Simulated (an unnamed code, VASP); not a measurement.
## One calculation of Al3BN2, two programs

```xyz
6
Lattice="3.7041 0.0000 0.0000 -1.8520 3.2078 0.0000 0.0000 0.0000 6.2867" Properties=species:S:1:pos:R:3 pbc="T T T"
Al    0.0000    2.1385    0.0000
Al    1.8520    1.0693    0.0000
Al    0.0000    0.0000    0.0000
B     0.0000    0.0000    3.1434
N     0.0000    0.0000    1.7522
N     0.0000    0.0000    4.5346
```

Alike in both runs: task relaxation of cell and atoms; functional PBE; k mesh 4 × 4 × 2; occupations gaussian, width 0.15 eV; no spin polarisation.

|  | VASP | unnamed code |
| --- | --- | --- |
| version | VASP 6.6.1 | unnamed code |
| potentials or method | VASP PAW PBE potentials, release 64 (Al, B_h, N_h) | scalar-relativistic, plane waves, PAW |
| plane-wave cutoff (eV) | 1330 | 420 |
| valence electrons in the cell | 22 | 22 |

VASP gave:

- gap on the k mesh at the Fermi level, each at its own relaxed structure (eV): none
- relaxed volume (Å³/atom): 20.23
- relaxed length of the cell vector where the two differ most in proportion (Å): 4.754

Q: What did the unnamed code give for the same quantities?

A: gap on the k mesh at the Fermi level, each at its own relaxed structure (eV): none; relaxed volume (Å³/atom): 20.46; relaxed length of the cell vector where the two differ most in proportion (Å): 4.786.

A gap of «none» marks a metal or a gap that the smearing closes.

The k mesh is coarse, so the values compare programs but aren't converged. Noted on VASP's run: the volume moved by over 15 %.

How long it took:

- unnamed code: 27 s of wall time on 1 thread of an Intel Xeon at 2.5 GHz (Skylake/Cascade Lake), started by `dft run input.yaml --threads 1 --pin off --max-ram 2560MiB --backend cpu --events-out ev --progress --plain --runs-dir out`.

Each run was timed once on a shared host, so it is rough. The unnamed code's time covers its whole relaxation, of 11 steps. The unnamed code was a development build.
